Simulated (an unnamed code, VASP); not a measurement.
Two plane-wave programs on NbH

```
Nb H
1.0
     2.96951    0.00000    0.00000
    -1.48475    2.57167    0.00000
     0.00000    0.00000    2.73714
Nb H
1 1
Direct
  0.66667 0.33333 0.50000
  0.33333 0.66667 0.00000
```

Alike in both runs: functional PBE; k mesh 6 × 6 × 6; occupations gaussian, width 0.1 eV; no spin polarisation.

The unnamed code relaxed the structure, and its values are those at the end. VASP's run is a single point on that final structure, the one shown.

|  | VASP | unnamed code |
| --- | --- | --- |
| version | VASP 6.6.1 | unnamed code |
| potentials or method | VASP PAW PBE potentials, release 64 (Nb_sv, H) | scalar-relativistic, plane waves, PAW |
| plane-wave cutoff (eV) | 520 | 420 |
| valence electrons in the cell | 14 | 14 |

VASP gave:

| Property | Result |
| --- | --- |
| gap on the k mesh at the Fermi level (eV) | none |
| pressure (GPa) | -0.4 |

Task: Estimate the unnamed code's values.

Result: gap on the k mesh at the Fermi level (eV): none; pressure (GPa): 0.0.

A gap of «none» marks a metal or a gap that the smearing closes. With one functional, cell and mesh, what is left measures potentials, basis and numerics.

The k mesh is coarse, so the values compare programs but aren't converged.

Cost of the runs:

- unnamed code: 4.5 s of wall time on 1 thread of an Arm Neoverse V2, started by `dft run input.yaml --threads 1 --pin off --max-ram 2560MiB --backend cpu --events-out ev --progress --plain --runs-dir out`.

Each run was timed once on a host shared with other jobs, which can slow it. The unnamed code's time covers its whole relaxation, of 6 steps. The unnamed code was a development build. These times show the scale of the cost.
